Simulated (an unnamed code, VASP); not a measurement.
## Fe in VASP and in the unnamed code

```xyz
2
Lattice="0.0000 2.3212 2.3212 2.3212 0.0000 2.3212 2.3212 2.3212 0.0000" Properties=species:S:1:pos:R:3 pbc="T T T"
Fe    0.0000    0.0000    0.0000
Fe    2.3212    2.3212    2.3212
```

Alike in both runs: task single point; functional RPBE; k mesh 13 × 13 × 13; occupations fermi-dirac, width 0.05 eV; collinear spin.

|  | VASP | unnamed code |
| --- | --- | --- |
| version | VASP 6.6.1 | unnamed code |
| potentials or method | VASP PAW PBE potentials, release 64 (Fe_sv) | plane waves (420 eV) with PAW, scalar-relativistic |
| plane-wave cutoff (eV) | 690 | 420 |
| valence electrons in the cell | 32 | 32 |

VASP gave:

```
pressure (GPa)                                                : 11.7
net moment per atom (μB)                                      : 0.00
size of the moment on the site where the two differ most (μB) : 1.92
```

**Question.** Estimate the unnamed code's values.

**Answer.** Pressure (GPa): 12.8; net moment per atom (μB): 0.00; size of the moment on the site where the two differ most (μB): 1.94.

VASP's potentials were made for PBE, not for RPBE. Site moments also hang on the region over which each program counts them.
